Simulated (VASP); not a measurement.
**MnF2: single point with PBE**

The system is MnF2.

```
Mn F
1.0
     4.84148    0.00000    0.00000
     0.00000    4.84148    0.00000
     0.00000    0.00000    3.28874
Mn F
2 4
Cartesian
  0.0000 0.0000 0.0000
  2.4207 2.4207 1.6444
  1.4781 1.4781 0.0000
  0.9426 3.8988 1.6444
  3.3634 3.3634 0.0000
  3.8988 0.9426 1.6444
```

```yaml
Program: VASP 6.6.1
Task: single point
Functional: PBE
Potentials_or_basis: VASP PAW PBE potentials, release 64 (Mn_pv, F)
Cutoff: 520 eV
k_mesh: 7 × 7 × 10
Occupations: fermi-dirac, width 0.1 eV
Spin: no spin polarisation
Dipole_correction: no
k_mesh_for_the_DOS: 11 × 11 × 15
Occupations_for_the_DOS: tetrahedron
Further_INCAR_settings: ALGO = Normal; EDIFF = 1e-06
```

* Valence electrons inside the program's atomic spheres: Mn 11.36; F 6.05

Levels at points of the mesh, in eV from the Fermi level:
```
           k point  band 24  band 25  band 26  band 27  band 28  band 29  band 30  band 31
(0.00, 0.00, 0.00)    -0.42    -0.29    -0.26    -0.26     0.27     0.31     1.26     1.26
```

Run time: 3.7 min on 1 thread of AMD EPYC 7R13 Processor (Zen 3), on a shared host, peak memory 0.37 GiB.

Caveat: the run has no spin polarisation; semilocal functionals often make such compounds metallic where correlation or magnetic order opens a gap, which also shifts bond lengths. Spin polarisation is off, so any magnetic state and its effect on volume and gap are missing.
